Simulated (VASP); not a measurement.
Runs of VASP 6.6.1 on Rh. The structure is that of space group Fm-3m (No. 225), or close to it. The cells are those of the table. 

```tsv
task	cell	gap on the mesh (eV)	pressure (GPa)
relaxation of cell and atoms	relaxed to 10 GPa from a = 2.684 Å, angles 60.0°, 1 atom	none	10.0
single point	a = 2.710 Å, angles 60.0°, 1 atom	none	0.1
single point	a = 2.650 Å, angles 60.0°, 1 atom	none	20.1
single point	a = 2.678 Å, angles 60.0°, 1 atom	none	10.1
single point	a = 2.693 Å, angles 60.0°, 1 atom	none	(a)
```

Alike in all rows: level PBE; potentials or basis VASP PAW PBE potentials, release 64 (Rh_pv); no spin polarisation; k mesh 14 × 14 × 14; cutoff (eV) 500; smearing fermi-dirac 0.1 eV.

Q: Estimate the missing entries.

A: (a) 5.0.

Caveats: the cell stands under pressure (at least some runs); the cell is relaxed towards a set pressure, so the run minimises the enthalpy, not the energy (at least some runs).

A k mesh can miss the band edges, and the runs leave out spin-orbit coupling on Rh.

A gap of «none» marks levels without a gap at the run's occupations.

Wall-clock times: PBE single point (3 runs), 13 to 14 s each; PBE cell relaxation, 28 s. They ran on one MPI rank of AMD EPYC 7R43 (Zen 3). Launch command: `mpirun -np 1 vasp_std > vasp.out`. The times give a sense of scale, and aren't a controlled comparison. The hosts were shared with other jobs.
